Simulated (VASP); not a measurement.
InSb, 2 atoms in the cell. The structure is orthorhombic, space group Imm2 (No. 44). The conventional cell has a = 4.589 Å, b = 4.645 Å, c = 6.577 Å, α = 90.00°, β = 90.00°, γ = 90.00°. In (site symmetry mm2) has 4 Sb at 2.83 to 2.84 Å within 3.7 Å. Within 3.7 Å of Sb (site symmetry mm2) lie 4 In at 2.83 to 2.84 Å.  This cell differs from its parent crystal: strained cell.

* Program: VASP 6.6.1
* Task: single point
* Functional: r2SCAN
* Potentials or basis: VASP PAW PBE potentials, release 64 (In_d, Sb)
* Cutoff: 550 eV
* k mesh: 10 × 10 × 10
* Occupations: gaussian, width 0.1 eV
* Spin: no spin polarisation
* Dipole correction: no
* Further INCAR settings: ALGO = Normal; EDIFF = 1e-06; NBANDS = 16

Potentials or basis: VASP PAW PBE potentials, release 64 (In_d, Sb).

Run with:

```console
$ cat potpaw_PBE.64/In_d/POTCAR potpaw_PBE.64/Sb/POTCAR > POTCAR
$ cp INCAR.step1 INCAR
$ mpirun -np 1 vasp_std > vasp.out
$ cp INCAR.step2 INCAR
$ mpirun -np 1 vasp_std > vasp.out
```

Hardware: 1 thread of Oxide Virtual Turin-like Processor, with other jobs on the host.

**Question.** How long does it take, and how much memory?

**Answer.** It took 15 min on 1 thread of Oxide Virtual Turin-like Processor (shared host), peak memory 0.35 GiB. Counts: k points 171.
